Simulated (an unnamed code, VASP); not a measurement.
## Sb: VASP beside the unnamed code

```
Sb
1.0
     3.04037    0.00000    0.00000
     0.00000    3.04037    0.00000
     0.00000    0.00000    3.04037
Sb
1
Cartesian
  0.0000 0.0000 0.0000
```

Alike in both runs: task relaxation of cell and atoms; functional LDA; k mesh 20 × 20 × 20; occupations fermi-dirac, width 0.15 eV; no spin polarisation.

|  | VASP | unnamed code |
| --- | --- | --- |
| version | VASP 6.6.1 | unnamed code |
| potentials or method | VASP PAW LDA potentials, release 64 (Sb), cutoff 600 eV | scalar-relativistic, plane waves, PAW |
| valence electrons in the cell | 5 | 15 |

|  | VASP | unnamed code | unnamed code less VASP |
| --- | --- | --- | --- |
| gap on the k mesh at the Fermi level, each at its own relaxed structure (eV) | none | none | - |
| relaxed volume (Å³/atom) | 28.25 | 28.15 | -0.094 |
| relaxed cell length with the largest relative difference (Å) | 3.046 | 3.042 | -0.0034 |

LDA's correlation is that of Perdew and Zunger in VASP and of Perdew and Wang (1992) in the unnamed code. A gap of «none» marks a metal or a gap that the smearing closes. VASP's potentials hold 5 valence electrons a cell and the unnamed code's 15, so a difference there can come from the potentials and not from the codes.

Spin-orbit coupling is off throughout.

Cost of the runs:

- unnamed code: 5.1 s of wall time on 4 threads of an AMD EPYC 7R43 (Zen 3), started by `dft run input.yaml --threads 4 --pin off --max-ram 10240MiB --backend cpu --events-out ev --progress --plain --runs-dir out`.

Each run was timed once on a host shared with other jobs, which can slow it. The unnamed code's time covers its whole relaxation, of 4 steps. The unnamed code was a development build.
